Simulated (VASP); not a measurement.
Write the native input for VASP 6.6.1 that does the following.

```yaml
Task: single point
Functional: PBE
Potentials_or_basis: VASP PAW PBE potentials, release 64 (B)
Cutoff: 500 eV
k_mesh: 16 × 9 × 7
Occupations: fermi-dirac, width 0.05 eV
Spin: no spin polarisation
Dipole_correction: no
Further_INCAR_settings: ALGO = Normal; EDIFF = 1e-06; NBANDS = 10
```

The structure of B lies in POSCAR:

```
B
1.0
    1.6353189890      0.0000000000      0.0000000000
    0.0000000000      2.8851316790      0.0000000000
    0.0000000000      0.0000000000      3.9403239343
B
2
Direct
    0.0000000000      0.5000000000      0.6092600000
    0.5000000000      0.0000000000      0.3907400000
```

The input as run:

INCAR

```
  ALGO = Normal
  EDIFF = 1E-6
  ENCUT = 500
  GGA = PE
  GGA_COMPAT = False
  ISIF = 2
  ISMEAR = -1
  LASPH = True
  LCHARG = True
  LELF = True
  LREAL = False
  LVHAR = True
  LWAVE = False
  NBANDS = 10
  NELM = 120
  PREC = Accurate
  SIGMA = 0.05
```

KPOINTS

```
k-points
0
Gamma
  16 9 7
```

Potentials or basis: VASP PAW PBE potentials, release 64 (B).

Launch:

```sh
$ cat potpaw_PBE.64/B/POTCAR > POTCAR
$ mpirun -np 1 vasp_std > vasp.out
```

Results of the run:

* Pressure: -3.3 GPa
* Largest force: 0.067 eV/Å
* Band gap on the k mesh: zero (bands 3 and 4 overlap by 10.11 eV)

Caveat: the stress differs along the axes, from -8 to -1 GPa; this functional lacks dispersion, which binds layers or chains, so the pressure and a relaxed spacing across them are unreliable.

Wall time 22 s on 1 thread of Intel Xeon 8481C, with other jobs on the host, peak memory 0.14 GiB.
